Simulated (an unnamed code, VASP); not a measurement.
# NaLi5: VASP beside the unnamed code

```
CELL_PARAMETERS angstrom
5.92177 0.00000 0.00000
-2.96089 5.12841 0.00000
0.00000 0.00000 4.93766
ATOMIC_POSITIONS crystal
Na 0.00000 0.00000 0.00000
Li 0.33333 0.66667 0.00000
Li 0.66667 0.33333 0.00000
Li 0.50000 0.00000 0.50000
Li 0.50000 0.50000 0.50000
Li 0.00000 0.50000 0.50000
```

Change from the starting cell: relaxed end of: species swapped into the EuAg5 type (P6/mmm, No. 191).

Alike in both runs: task relaxation of cell and atoms; functional PBE; k mesh 6 × 6 × 8; occupations gaussian, width 0.1 eV; no spin polarisation.

```csv
,VASP,unnamed code
version,VASP 6.6.1,unnamed code
potentials or method,"VASP PAW PBE potentials, release 64 (Na_pv, Li_sv)","scalar-relativistic, plane waves, PAW"
plane-wave cutoff (eV),600,420
valence electrons in the cell,22,24
```

VASP gave:

* gap on the k mesh at the Fermi level, each at its own relaxed structure (eV): none
* relaxed volume (Å³/atom): 24.95
* relaxed length of the cell vector where the two differ most in proportion (Å): 5.918

What did the unnamed code give for the same quantities?

gap on the k mesh at the Fermi level, each at its own relaxed structure (eV): none; relaxed volume (Å³/atom): 24.99; relaxed length of the cell vector where the two differ most in proportion (Å): 5.922.

A gap of «none» marks a metal or a gap that the smearing closes. VASP's potentials hold 22 valence electrons a cell and the unnamed code's 24, so a difference there can come from the potentials and not from the codes.

Noted on VASP's run: the cutoff is under 1.25 times that of the potentials, so the pressure is a little rough.

How long it took:

|  | VASP | unnamed code |
| --- | --- | --- |
| wall time | not given | 3.2 s |
| run on | 1 core | 4 threads |
| processor | virtual AMD Turin | Arm Neoverse V1 |
| launch command | `mpirun -np 1 vasp_std > vasp.out` | `dft run input.yaml --threads 4 --pin off --max-ram 8192MiB --backend cpu --events-out ev --progress --plain --runs-dir out` |

Each time is that of a single run on a host shared with other jobs, which can slow it. The unnamed code's time covers its whole relaxation, of 2 steps. The unnamed code was a development build. These times show the scale of the cost.
